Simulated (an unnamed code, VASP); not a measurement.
## One calculation of TiMoSe4, two programs

```
Ti Mo Se
1.0
     4.71262    0.00000    0.00000
    -2.35631    4.08125    0.00000
     0.00000    0.00000    9.81706
Ti Mo Se
1 1 4
Direct
  0.00000 0.00000 0.50000
  0.00000 0.00000 0.00000
  0.33333 0.66667 0.50000
  0.66667 0.33333 0.50000
  0.00000 0.00000 0.76155
  0.00000 0.00000 0.23845
```

Alike in both runs: functional PBE; k mesh 3 × 3 × 2; occupations gaussian, width 0.15 eV; collinear spin.

The unnamed code relaxed the structure, and its values are those at the end. VASP's run is a single point on that final structure, the one shown.

|  | VASP | unnamed code |
| --- | --- | --- |
| version | VASP 6.6.1 | unnamed code |
| potentials or method | VASP PAW PBE potentials, release 64 (Ti_sv, Mo_sv, Se) | scalar-relativistic, plane waves, PAW |
| plane-wave cutoff (eV) | 520 | 420 |
| valence electrons in the cell | 50 | 90 |

|  | VASP | unnamed code | unnamed code less VASP |
| --- | --- | --- | --- |
| gap on the k mesh at the Fermi level (eV) | none | none | - |
| pressure (GPa) | 0.1 | 0.0 | -0.06 |
| rms of the force components (eV/Å) | 0.005 | 0.009 | +0.0043 |
| net moment per atom (μB) | 0.48 | 0.48 | 0.000 |
| size of the moment on the site where the two differ most (μB) | 2.59 | 1.92 | -0.674 |

Site moments also hang on the region over which each program counts them. A gap of «none» marks a metal or a gap that the smearing closes. VASP's potentials hold 50 valence electrons a cell and the unnamed code's 90, so a difference there can come from the potentials and not from the codes.

The k mesh is coarse, so the values compare programs but aren't converged.

Time and hardware:

- unnamed code: 82 s of wall time on 1 thread of an Intel Xeon at 2.7 GHz, started by `dft run input.yaml --threads 1 --pin off --max-ram 2560MiB --backend cpu --events-out ev --progress --plain --runs-dir out`.

Each time is that of a single run on a shared host, so it is rough. The unnamed code's time covers its whole relaxation, of 7 steps. The unnamed code was a development build. These times show the scale of the cost.
